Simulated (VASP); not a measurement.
# Al3BAs4 (Amm2) in VASP: further runs, part 2 of 2

VASP 6.6.1.

## 3. Single point, PBE

This run uses another cell than the first one, of 21.02 Å³/atom.

File INCAR:

```
ALGO = Normal
EDIFF = 1E-7
ENCUT = 520
GGA = PE
ISIF = 2
ISMEAR = 0
LASPH = T
LCHARG = F
LREAL = F
LWAVE = F
NBANDS = 26
NELM = 100
PREC = Accurate
SIGMA = 0.1
```

File KPOINTS:

```
k-points
0
Gamma
  4 4 4
```

File POSCAR:

```
Al3BAs4
1.0
    3.9030117265      0.0000000000      0.0000000000
    0.0000000000      3.8968122488      5.5270185583
    0.0000000000     -3.8968122488      5.5270185583
Al B As
3 1 4
Direct
    0.5000000000      0.4981509990      0.0001701865
    0.0000000000      0.5018247604      0.5018247604
    0.5000000000      0.0001701865      0.4981509990
    0.0000000000      0.0025058602      0.0025058602
    0.0000000000      0.8874353734      0.3413169175
    0.5000000000      0.3761900500      0.3761900500
    0.0000000000      0.3413169175      0.8874353734
    0.5000000000      0.8924058531      0.8924058531
```

Potentials or basis: VASP PAW PBE potentials, release 64 (Al, B, As).

The run is started by

```console
$ cat potpaw_PBE.64/Al/POTCAR potpaw_PBE.64/B/POTCAR potpaw_PBE.64/As/POTCAR > POTCAR
$ mpirun -np 1 vasp_std > vasp.out
```

OUTCAR:

```text
EDIFF = 1E-7
   ENCUT = 520
   GGA = PE
   ISIF = 2
   ISMEAR = 0
   LASPH = T
   LREAL = F
   NELM = 100
   PREC = Accurate

 ion  position               nearest neighbor table
   1  0.500  0.498  0.000-   6 2.40   7 2.46   7 2.46   8 2.52
   2  0.000  0.502  0.502-   6 2.40   6 2.40   7 2.47   5 2.47
   3  0.500  0.000  0.498-   6 2.40   5 2.46   5 2.46   8 2.52
   4  0.000  0.003  0.003-   5 2.16   7 2.16   8 2.30   8 2.30
   5  0.000  0.887  0.341-   4 2.16   3 2.46   3 2.46   2 2.47
   6  0.500  0.376  0.376-   2 2.40   2 2.40   3 2.40   1 2.40
   7  0.000  0.341  0.887-   4 2.16   1 2.46   1 2.46   2 2.47
   8  0.500  0.892  0.892-   4 2.30   4 2.30   1 2.52   3 2.52

  LATTYP: Found a base centered orthorhombic cell.
 ALAT       =     7.7936244976
 B/A-ratio  =     1.4183435602
 C/A-ratio  =     0.5007954550

  Lattice vectors:

 A1 = (   0.0000000000,   3.8968122488,  -5.5270185583)
 A2 = (   0.0000000000,   3.8968122488,   5.5270185583)
 A3 = (   3.9030117265,   0.0000000000,   0.0000000000)

Analysis of symmetry for initial positions (statically):
=====================================================================
 Subroutine PRICEL returns:
 Original cell was already a primitive cell.

 Routine SETGRP: Setting up the symmetry group for a
 base centered orthorhombic supercell.

 Subroutine GETGRP returns: Found  4 space group operations
 (whereof  4 operations were pure point group operations)
 out of a pool of  8 trial point group operations.

The static configuration has the point symmetry C_2v.

Analysis of symmetry for dynamics (positions and initial velocities):
=====================================================================
 Subroutine PRICEL returns:
 Original cell was already a primitive cell.

 Routine SETGRP: Setting up the symmetry group for a
 base centered orthorhombic supercell.

 Subroutine GETGRP returns: Found  4 space group operations
 (whereof  4 operations were pure point group operations)
 out of a pool of  8 trial point group operations.

The dynamic configuration has the point symmetry C_2v.

 Subroutine INISYM returns: Found  4 space group operations
 (whereof  4 operations are pure point group operations),
 and found     1 'primitive' translations

----------------------------------------------------------------------------------------

                                     Primitive cell

  volume of cell :     168.1242

  direct lattice vectors                    reciprocal lattice vectors
     3.903011726  0.000000000  0.000000000     0.256212400  0.000000000  0.000000000
     0.000000000  3.896812249  5.527018558     0.000000000  0.128310005  0.090464686
     0.000000000 -3.896812249  5.527018558     0.000000000 -0.128310005  0.090464686

  length of vectors
     3.903011726  6.762623740  6.762623740     0.256212400  0.156994640  0.156994640

  position of ions in fractional coordinates (direct lattice)
     0.500000000  0.498150999  0.000170187
     0.000000000  0.501824760  0.501824760
     0.500000000  0.000170187  0.498150999
     0.000000000  0.002505860  0.002505860
     0.000000000  0.887435373  0.341316918
     0.500000000  0.376190050  0.376190050
     0.000000000  0.341316918  0.887435373
     0.500000000  0.892405853  0.892405853

  ion indices of the primitive-cell ions
[... 42 lines left out ...]
  0.250000  0.250000  0.000000      8.000000
  0.500000  0.250000  0.000000      4.000000
[... 13 lines left out ...]
  0.250000  0.500000  0.500000      2.000000
  0.500000  0.500000  0.500000      1.000000
   k-points           NKPTS =     21   k-points in BZ     NKDIM =     21   number of bands    NBANDS=     26
   number of dos      NEDOS =    301   number of ions     NIONS =      8
   total plane-waves  NPLWV =  75000
   dimension x,y,z NGX =    30 NGY =   50 NGZ =   50
   dimension x,y,z NGXF=    60 NGYF=  100 NGZF=  100
   ions per type =               3   1   4
   NGX,Y,Z   is equivalent  to a cutoff of  12.78, 12.29, 12.29 a.u.
   NGXF,Y,Z  is equivalent  to a cutoff of  25.56, 24.58, 24.58 a.u.
 SYSTEM =  unknown system
   PREC   = accura    normal or accurate (medium, high low for compatibility)
   ISTART =      0    job   : 0-new  1-cont  2-samecut
   ICHARG =      2    charge: 1-file 2-atom 10-const
   ISPIN  =      1    spin polarized calculation?
   LNONCOLLINEAR =      F non collinear calculations
   LSORBIT =      F    spin-orbit coupling
   LASPH  =      T    aspherical Exc in radial PAW
   ENCUT  =  520.0 eV  38.22 Ry    6.18 a.u.   7.26 12.57 12.57*2*pi/ulx,y,z
   NELM   =    100;   NELMIN=  2; NELMDL= -5     # of ELM steps
   EDIFF  = 0.1E-06   stopping-criterion for ELM
   LREAL  =      F    real-space projection
   EDIFFG = 0.1E-05   stopping-criterion for IOM
   NSW    =      0    number of steps for IOM
   IBRION =     -1    ionic relax: 0-MD 1-quasi-New 2-CG
   NFREE  =      0    steps in history (QN), initial steepest desc. (CG)
   ISIF   =      2    stress and relaxation
   ISYM   =      2    0-nonsym 1-usesym 2-fastsym
   POTIM  = 0.5000    time-step for ionic-motion
   TEBEG  =    0.0;   TEEND  =   0.0 temperature during run
   PSTRESS=    0.0 pullay stress
   NELECT =      32.0000    total number of electrons
   NUPDOWN=      -1.0000    fix difference up-down
   EMIN   =  10.00;   EMAX   =-10.00  energy-range for DOS
   EFERMI =   0.00;   METHOD = LEGACY
   ISMEAR =     0;   SIGMA  =   0.10  broadening in eV -4-tet -1-fermi 0-gaus
   EFERMI_NEDOS =   21; number of points for ismear=-14 and -15
   IALGO  =     38    algorithm
   IMIX   =      4    mixing-type and parameters
     AMIX     =   0.40;   BMIX     =  1.00
     AMIX_MAG =   1.60;   BMIX_MAG =  1.00
  volume/ion in A,a.u.               =      21.02       141.82
  Fermi-wavevector in a.u.,A,eV,Ry     =   0.941705  1.779564 12.065752  0.886808
  Thomas-Fermi vector in A             =   2.069242
   LORBIT       =      0    0 simple, 1 ext, 2 COOP (PROOUT), +10 PAW based schemes
   GGA     = PE    functional components
   LHFCALC =     F    Hartree Fock is set to
   AEXX    =    0.0000 exact exchange contribution
   IVDW    =     0    specifies the selected vdW correction
   LEPSILON=     F    determine dielectric tensor
   LRPA    =     F    only Hartree local field effects (RPA)
 non-spin polarized calculation
 Gauss-broadening in eV      SIGMA  =   0.10
  energy-cutoff  :      520.00
  volume of cell :      168.12
 maximum number of plane-waves:      4593
 NGX is ok and might be reduce to    30

 number of electron      31.9999998 magnetization

 Free energy of the ion-electron system (eV)
  ---------------------------------------------------
  ext. energy  EPLUGINS =         0.00000000
  ---------------------------------------------------
  free energy    TOTEN  =       -38.23490828 eV

  energy without entropy =      -38.23488628  energy(sigma->0) =      -38.23489728

 E-fermi :   4.4532     XC(G=0):  -9.2152

 val. band max:        4.2435946295   @ k =   0.0000   0.0000   0.0000
 cond. band min:       4.6626773309   @ k =   0.0000   0.0000   0.0000
 fundamental gap:      0.4190827013
 Fermi energy:         4.4532494069

 k-point     1 :       0.0000    0.0000    0.0000
  band No.  band energies     occupation
      1      -8.3879      2.00000
      2      -6.6954      2.00000
      3      -6.6267      2.00000
      4      -6.0126      2.00000
      5      -2.5746      2.00000
      6      -1.8282      2.00000
[... 598 lines left out ...]
     25       8.6487      0.00000
     26       8.7907      0.00000

------------------------ aborting loop because EDIFF is reached ----------------------------------------

  FORCE on cell =-STRESS in cart. coord.  units (eV):
  Direction    XX          YY          ZZ          XY          YZ          ZX
  --------------------------------------------------------------------------------------
  -------------------------------------------------------------------------------------
  Total        0.3265764      0.4722478      0.3160830      0.0000000      0.0000000      0.0000000
  in kB        3.1121832      4.5003915      3.0121838      0.0000000      0.0000000      0.0000000
  external PRESSURE =       3.5415862 kB  Pullay stress =       0.0000000 kB

 VOLUME and BASIS-vectors are now :
 -----------------------------------------------------------------------------
  energy-cutoff  :      520.00
  volume of cell :      168.12
      direct lattice vectors                 reciprocal lattice vectors
     3.903011726  0.000000000  0.000000000     0.256212400  0.000000000  0.000000000
     0.000000000  3.896812249  5.527018558     0.000000000  0.128310005  0.090464686
     0.000000000 -3.896812249  5.527018558     0.000000000 -0.128310005  0.090464686

 POSITION                                       TOTAL-FORCE (eV/Angst)
 -----------------------------------------------------------------------------------
      1.95151      1.94054      2.75423         0.000000     -0.002888     -0.002593
      0.00000      0.00000      5.54719         0.000000      0.000000     -0.023668
      1.95151     -1.94054      2.75423         0.000000      0.002888     -0.002593
      0.00000      0.00000      0.02770         0.000000      0.000000     -0.038237
      0.00000      2.12812      6.79134         0.000000      0.002113      0.003373
      1.95151      0.00000      4.15842         0.000000      0.000000      0.026457
      0.00000     -2.12812      6.79134         0.000000     -0.002113      0.003373
      1.95151      0.00000      9.86469         0.000000      0.000000      0.033887
 -----------------------------------------------------------------------------------
    total drift:                                0.000000      0.000000      0.000064

  FREE ENERGIE OF THE ION-ELECTRON SYSTEM (eV)
  ---------------------------------------------------
  free  energy   TOTEN  =       -38.2349082824 eV

  energy  without entropy=      -38.2348862801  energy(sigma->0) =      -38.23489728
```

Wall time 88 s (1 thread of Intel Xeon 8481C, shared host); peak memory 0.3 GiB.

What came out:

- Free energy: -38.2349 eV
- Pressure: 0.4 GPa
- Largest force: 0.038 eV/Å
- Band gap on the k mesh: 0.42 eV

Forces in eV/Å, atoms in the order of the input:
```
Al   0.000 -0.003 -0.003
Al   0.000  0.000 -0.024
Al   0.000  0.003 -0.003
B    0.000  0.000 -0.038
As   0.000  0.002  0.003
As   0.000  0.000  0.026
As   0.000 -0.002  0.003
As   0.000  0.000  0.034
```

Stress tensor (GPa, compression positive):
```
0.31 0.00 0.00
0.00 0.45 0.00
0.00 0.00 0.30
```

Caveat: semilocal functionals underestimate gaps, and a narrow one can read as zero.

## 4. Relaxation of cell and atoms, PBE

File INCAR:

```
PREC = Accurate
ENCUT = 600
EDIFF = 1E-6
ISMEAR = 0
SIGMA = 0.1
LREAL = False
LASPH = True
NELM = 80
ALGO = Normal
ISIF = 3
LWAVE = False
LCHARG = False
GGA = PE
IBRION = 2
NSW = 90
EDIFFG = -0.04
```

File KPOINTS:

```
regular mesh
0
Gamma
  4 4 4
```

File POSCAR:

```
Al3BAs4
1.0
    3.7575467500      0.0000000000      0.0000000000
    0.0000000000      3.7575467500      5.3139735700
    0.0000000000     -3.7575467500      5.3139735700
Al B As
3 1 4
Direct
    0.5000000000      0.5000000000      0.0000000000
    0.0000000000      0.5000000000      0.5000000000
    0.5000000000      0.0000000000      0.5000000000
    0.0000000000      0.0000000000      0.0000000000
    0.0000000000      0.8750000000      0.3750000000
    0.5000000000      0.3750000000      0.3750000000
    0.0000000000      0.3750000000      0.8750000000
    0.5000000000      0.8750000000      0.8750000000
```

The run is started by

```console
$ cat potpaw_PBE.64/Al/POTCAR potpaw_PBE.64/B/POTCAR potpaw_PBE.64/As/POTCAR > POTCAR
$ mpirun -np 1 vasp_std > vasp.out
```

Wall time 7.5 min (1 thread of Intel Xeon 8481C, shared host); peak memory 0.34 GiB.

Results (log left out):

* Free energy: -38.2352 eV
* Relaxed volume: 21.11 Å³/atom
* Relaxed cell: a = 3.912 Å, b = 6.770 Å, c = 6.770 Å, α = 70.41°, β = 90.00°, γ = 90.00°
* Space group after relaxing (to 0.1 Å): Amm2 (No. 38)
* Energy gained by relaxing: 200.2 meV/atom
* Ionic steps: 10
* Pressure after relaxing: 0.0 GPa
* Largest force after relaxing: 0.026 eV/Å
* Band gap on the k mesh: 0.41 eV

Forces on the atoms (eV/Å):
```
Al   0.000 -0.009  0.000
Al   0.000  0.000  0.021
Al   0.000  0.009  0.000
B    0.000  0.000 -0.023
As   0.000  0.001  0.014
As   0.000  0.000 -0.001
As   0.000 -0.001  0.014
As   0.000  0.000 -0.026
```

Stress tensor (GPa, compression positive):
```
-0.05  0.00  0.00
 0.00  0.03  0.00
 0.00  0.00  0.03
```

The path:
```
step  energy change (eV)  largest force (eV/Å)  pressure (GPa)  volume (Å³)
   1              0.0000                3.4024           13.99       150.06
   2             -1.1081                0.5757           -6.33       188.52
   3             -1.3707                1.1310           -1.96       175.04
   4             -1.3707                1.1568           -1.75       174.51
   5             -1.5453                0.6505           -0.67       170.96
   6             -1.5954                0.1905            0.54       167.88
   7             -1.5956                0.1869            0.47       168.05
   8             -1.6011                0.0837           -0.21       169.38
   9             -1.6012                0.0944           -0.11       169.19
  10             -1.6019                0.0259            0.00       168.92
```

Final structure:
```yaml
crystal:
  lattice:
    - [3.91241, 0.00000, 0.00000]
    - [0.00000, 3.90280, 5.53125]
    - [0.00000, -3.90280, 5.53125]
  atoms:
    - { symbol: Al, position: [0.50000, 0.49903, 0.99931] }
    - { symbol: Al, position: [0.00000, 0.50058, 0.50058] }
    - { symbol: Al, position: [0.50000, 0.99931, 0.49903] }
    - { symbol: B, position: [0.00000, 0.00331, 0.00331] }
    - { symbol: As, position: [0.00000, 0.88663, 0.34209] }
    - { symbol: As, position: [0.50000, 0.37548, 0.37548] }
    - { symbol: As, position: [0.00000, 0.34209, 0.88663] }
    - { symbol: As, position: [0.50000, 0.89357, 0.89357] }
```

Levels at points of the mesh, in eV from the valence-band top:
| k point | band 14 | band 15 | band 16 | band 17 | band 18 | band 19 |
| --- | --- | --- | --- | --- | --- | --- |
| (0.00, 0.00, 0.00) | -0.11 | -0.08 | 0.00 | 0.41 | 1.12 | 2.10 |
| (0.50, 0.00, 0.00) | -3.05 | -1.57 | -0.85 | 2.39 | 3.53 | 4.07 |
| (0.00, 0.50, 0.00) | -0.72 | -0.44 | -0.42 | 0.92 | 2.33 | 2.56 |
| (0.50, 0.50, 0.00) | -1.95 | -1.72 | -1.59 | 1.72 | 2.00 | 2.47 |
| (0.00, 0.50, 0.50) | -1.22 | -1.07 | -0.89 | 1.37 | 1.83 | 2.87 |
| (0.50, 0.50, 0.50) | -1.05 | -0.98 | -0.78 | 0.99 | 1.04 | 1.36 |

Caveat: semilocal functionals underestimate gaps, and a narrow one can read as zero. A k mesh can miss the band edges.

## 5. Single point, PBE

This run uses another cell than the first one, of 21.04 Å³/atom.

File INCAR:

```
SYSTEM = Al3BAs4
  ALGO = Normal
  EDIFF = 1E-6
  ENCUT = 520
  GGA = PE
  ISIF = 2
  ISMEAR = 0
  LASPH = .True.
  LCHARG = .False.
  LREAL = .False.
  LWAVE = .False.
  NBANDS = 26
  NELM = 100
  PREC = Accurate
  SIGMA = 0.02
```

File KPOINTS:

```
k-points
0
Gamma
  10 6 6
  0 0 0
```

File POSCAR:

```
Al3BAs4
1.0
    3.8814487782      0.0000000000      0.0000000000
    0.0000000000      3.9031727591      5.5541256498
    0.0000000000     -3.9031727591      5.5541256498
Al B As
3 1 4
Direct
    0.5000000000      0.4982875251      0.0006911033
    0.0000000000      0.5020524239      0.5020524239
    0.5000000000      0.0006911033      0.4982875251
    0.0000000000      0.0024622141      0.0024622141
    0.0000000000      0.8872894798      0.3408269349
    0.5000000000      0.3759557525      0.3759557525
    0.0000000000      0.3408269349      0.8872894798
    0.5000000000      0.8924345666      0.8924345666
```

The run is started by

```console
$ cat potpaw_PBE.64/Al/POTCAR potpaw_PBE.64/B/POTCAR potpaw_PBE.64/As/POTCAR > POTCAR
$ mpirun -np 1 vasp_std > vasp.out
```

Run time: 3.6 min. Hardware: 1 thread of Intel Xeon 8481C, shared host; peak memory 0.45 GiB.

Results (log left out):

```
Free energy            : -38.3352 eV
Pressure               : 0.2 GPa
Largest force          : 0.027 eV/Å
Band gap on the k mesh : 0.40 eV
```

Forces in eV/Å, atoms in the order of the input:
```
Al   0.000  0.009 -0.004
Al   0.000  0.000  0.010
Al   0.000 -0.009 -0.004
B    0.000  0.000 -0.027
As   0.000 -0.017  0.013
As   0.000  0.000  0.002
As   0.000  0.017  0.013
As   0.000  0.000 -0.002
```

Levels at points of the mesh, in eV from the valence-band top:
| k point | band 12 | band 13 | band 14 | band 15 | band 16 | band 17 | band 18 | band 19 | band 20 | band 21 |
| --- | --- | --- | --- | --- | --- | --- | --- | --- | --- | --- |
| (0.00, 0.00, 0.00) | -1.19 | -0.78 | -0.19 | -0.15 | 0.00 | 0.40 | 1.09 | 2.07 | 2.12 | 2.46 |
| (0.50, 0.00, 0.00) | -3.51 | -3.23 | -3.14 | -1.61 | -0.91 | 2.34 | 3.49 | 3.97 | 3.97 | 4.13 |
| (0.00, 0.50, 0.00) | -1.67 | -1.12 | -0.70 | -0.51 | -0.41 | 0.93 | 2.34 | 2.59 | 2.80 | 3.75 |
| (0.50, 0.50, 0.00) | -3.06 | -2.50 | -2.03 | -1.81 | -1.67 | 1.63 | 1.95 | 2.39 | 2.60 | 4.23 |
| (0.00, 0.50, 0.50) | -2.09 | -1.32 | -1.30 | -1.06 | -0.86 | 1.37 | 1.79 | 2.86 | 3.53 | 3.57 |
| (0.50, 0.50, 0.50) | -2.44 | -1.44 | -1.15 | -1.07 | -0.84 | 0.93 | 0.96 | 1.27 | 1.87 | 2.09 |

Caveat: semilocal functionals underestimate gaps, and a narrow one can read as zero. A k mesh can miss the band edges.

## 6. The runs side by side

```csv
task,cell,k mesh,cutoff (eV),smearing,gap on the mesh (eV),pressure (GPa),largest force (eV/Å)
single point,"a = 3.758, b = 6.508, c = 6.508 Å, angles 70.5, 90.0, 90.0°, 8 atoms, atomic positions A",4 × 4 × 4,520,gaussian 0.1 eV,0.76,14.0,3.40
single point,"a = 3.903, b = 6.763, c = 6.763 Å, angles 70.4, 90.0, 90.0°, 8 atoms, atomic positions B",4 × 4 × 4,520,gaussian 0.1 eV,0.42,0.4,0.04
relaxation of cell and atoms,"relaxed from a = 3.758, b = 6.508, c = 6.508 Å, angles 70.5, 90.0, 90.0°, 8 atoms, atomic positions A",4 × 4 × 4,600,gaussian 0.1 eV,0.41,0.0,0.03
single point,"a = 3.881, b = 6.788, c = 6.788 Å, angles 70.2, 90.0, 90.0°, 8 atoms, atomic positions C",10 × 6 × 6,520,gaussian 0.02 eV,0.40,0.2,0.03
```

Alike in all rows: level PBE; potentials or basis VASP PAW PBE potentials, release 64 (Al, B, As); no spin polarisation.

Caveats: semilocal functionals underestimate gaps, and a narrow one can read as zero; the cell stands under pressure (at least some runs); forces of over 1 eV/Å act on the atoms, so gaps and moduli don't describe the material at rest (at least some runs).

Absolute energies hang on the potentials; compare differences alone.
